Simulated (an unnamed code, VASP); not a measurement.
## HfSi in VASP and in the unnamed code

The input POSCAR:

```
HfSi
1.0
    3.3144897801      0.0000000000      0.0000000000
    0.0000000000      3.3144897801      0.0000000000
    0.0000000000      0.0000000000      3.3144897801
Hf Si
1 1
Direct
    0.0000000000      0.0000000000      0.0000000000
    0.5000000000      0.5000000000      0.5000000000
```

INCAR.step1

```
ALGO = Normal
EDIFF = 1E-5
ENCUT = 550
GGA = PE
GGA_COMPAT = False
ISMEAR = 0
LASPH = True
LCHARG = False
LREAL = False
LWAVE = True
NBANDS = 14
NELM = 120
PREC = Accurate
SIGMA = 0.05
```

Contents of INCAR.step2:

```
ALGO = Normal
EDIFF = 1E-6
ENCUT = 550
GGA_COMPAT = False
ISIF = 2
ISMEAR = 0
ISTART = 1
LASPH = True
LCHARG = True
LELF = True
LMIXTAU = True
LREAL = False
LVHAR = True
LWAVE = False
METAGGA = R2SCAN
NBANDS = 14
NELM = 120
PREC = Accurate
SIGMA = 0.05
```

KPOINTS

```
k-points
0
Gamma
  10 10 10
```

Input for the unnamed code:

```yaml
crystal:
  lattice:
    - [3.3144897801, 0.0, 0.0]
    - [0.0, 3.3144897801, 0.0]
    - [0.0, 0.0, 3.3144897801]
  atoms:
    - { symbol: Hf, position: [0.0, 0.0, 0.0] }
    - { symbol: Si, position: [0.5, 0.5, 0.5] }
basis:
  ecutwfc: 500
  ecutrho_ratio: 4
kpoints:
  mp_grid: { grid: [10, 10, 10] }
hamiltonian:
  xc: r2scan
scf:
  occupations: { method: gaussian, width: 0.05 }
output:
  forces: true
  stress: true
  eigenvalues: true
  write_density: true
  write_potential: true
  elf: true
  volumetric_format: npy
```

Alike in both runs: task single point; functional r2SCAN; k mesh 10 × 10 × 10; occupations gaussian, width 0.05 eV; no spin polarisation.

```csv
,VASP,unnamed code
version,VASP 6.6.1,unnamed code
potentials or method,"VASP PAW PBE potentials, release 64 (Hf_pv, Si)","scalar-relativistic, plane waves, PAW"
plane-wave cutoff (eV),550,500
valence electrons in the cell,14,30
```

|  | VASP | unnamed code | unnamed code less VASP |
| --- | --- | --- | --- |
| gap on the k mesh at the Fermi level (eV) | none | none | - |
| pressure (GPa) | -5.1 | -4.7 | +0.38 |

VASP's potentials were made for PBE, not for r2SCAN. A gap of «none» marks a metal or a gap that the smearing closes. VASP's potentials hold 14 valence electrons a cell and the unnamed code's 30, so a difference there can come from the potentials and not from the codes.

Spin-orbit coupling is off throughout.

Time and hardware:

- unnamed code: 3.6 s of wall time on 2 threads of an Arm Neoverse V2, started by `dft run input.yaml --threads 2 --pin off --max-ram 2662MiB --backend cpu --events-out ev --progress --plain --runs-dir out`.

Each run was timed once on a shared host, so it is rough. A time includes anything else that the run computed. The unnamed code was a development build.
